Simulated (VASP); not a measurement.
# Be2BiSb2: single point with PBEsol

The system is Be2BiSb2.

```
Be Sb Bi
1.0
    -1.78410    4.61118    3.20015
     1.78410   -4.61118    3.20015
     1.78410    4.61118   -3.20015
Be Sb Bi
2 2 1
Direct
  0.66692 0.16692 0.50000
  0.33308 0.83308 0.50000
  0.67229 0.50000 0.17229
  0.32771 0.50000 0.82771
  0.00000 0.00000 0.00000
```

| Item | Value |
| --- | --- |
| Program | VASP 6.6.1 |
| Task | single point |
| Functional | PBEsol |
| Potentials or basis | VASP PAW PBE potentials, release 64 (Be, Sb, Bi_d) |
| Cutoff | 520 eV |
| k mesh | 12 × 12 × 12 |
| Occupations | gaussian, width 0.1 eV |
| Spin | no spin polarisation |
| Dipole correction | no |
| Further INCAR settings | ALGO = Fast; EDIFF = 1e-06; NBANDS = 22 |

| Item | Value |
| --- | --- |
| Pressure | 0.2 GPa |
| Largest force | 0.056 eV/Å |
| Band gap on the k mesh | zero (an odd number of electrons rules out a gap without spin polarisation) |

Forces in eV/Å, atoms in the order of the input:
```
Be   0.000  0.000  0.035
Be   0.000  0.000 -0.035
Sb   0.000  0.056  0.000
Sb   0.000 -0.056  0.000
Bi   0.000  0.000  0.000
```

Stress tensor (GPa, compression positive):
```
0.21 0.00 0.00
0.00 0.24 0.00
0.00 0.00 0.02
```

Levels at points of the mesh, in eV from the Fermi level:
| k point | band 10 | band 11 | band 12 | band 13 | band 14 | band 15 | band 16 | band 17 | band 18 | band 19 |
| --- | --- | --- | --- | --- | --- | --- | --- | --- | --- | --- |
| (0.00, 0.00, 0.00) | -4.46 | -3.77 | -3.63 | -0.86 | 1.58 | 1.60 | 2.08 | 2.51 | 2.82 | 3.05 |
| (0.50, 0.00, 0.00) | -3.19 | -2.80 | -1.12 | -0.89 | -0.19 | 0.87 | 0.95 | 2.62 | 2.79 | 2.92 |
| (0.00, 0.50, 0.00) | -5.42 | -4.75 | -2.16 | -1.67 | -1.08 | 0.01 | 0.16 | 0.89 | 1.54 | 1.60 |
| (0.50, 0.50, 0.00) | -4.46 | -4.26 | -4.24 | -2.44 | -1.58 | -1.09 | 0.40 | 1.13 | 1.96 | 3.80 |
| (0.50, 0.50, 0.50) | -3.06 | -1.78 | -1.56 | -0.37 | 0.50 | 2.15 | 2.65 | 2.74 | 2.79 | 3.18 |

Run time: 17 min on 1 thread of Intel Xeon 8481C, on a shared host, peak memory 0.83 GiB.

Caveat: the PAW data sets were made with another functional, which shifts forces and pressure a little; spin-orbit coupling is left out, which moves the levels of the heavy elements.
